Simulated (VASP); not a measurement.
The system is AgI.

```xyz
2
Lattice="-2.3243 2.3243 3.2908 2.3243 -2.3243 3.2908 2.3243 2.3243 -3.2908" Properties=species:S:1:pos:R:3 pbc="T T T"
Ag    2.3243    0.0000    1.6454
I     0.0000    0.0000    0.0000
```

Base run:

| Quantity | Value |
| --- | --- |
| Program | VASP 6.6.1 |
| Functional | PBE |
| Potentials or basis | VASP PAW PBE potentials, release 64 (Ag, I) |
| Cutoff | 500 eV |
| k mesh | 4 × 4 × 4 |
| Occupations | gaussian, width 0.01 eV |
| Spin | no spin polarisation |

Its results: band gap on the k mesh 1.34 eV; pressure 0.7 GPa.

The run is repeated on the same cell with these changes: k mesh from 4 × 4 × 4 to 2 × 2 × 2. What comes out?

Band gap on the k mesh 1.28 eV; pressure 3.2 GPa.

Caveats: some runs use coarse meshes; spin-orbit coupling is left out, which moves the levels of the heavy elements.

Of two timed runs behind this (PBE single point; inputs of 2 atoms), the shorter took 9.2 s of wall time and the longer 26 s, on one MPI rank of Intel Xeon Platinum 8375C (Ice Lake). Launch command: `mpirun -np 1 vasp_std > vasp.out`. The hosts were shared with other jobs.
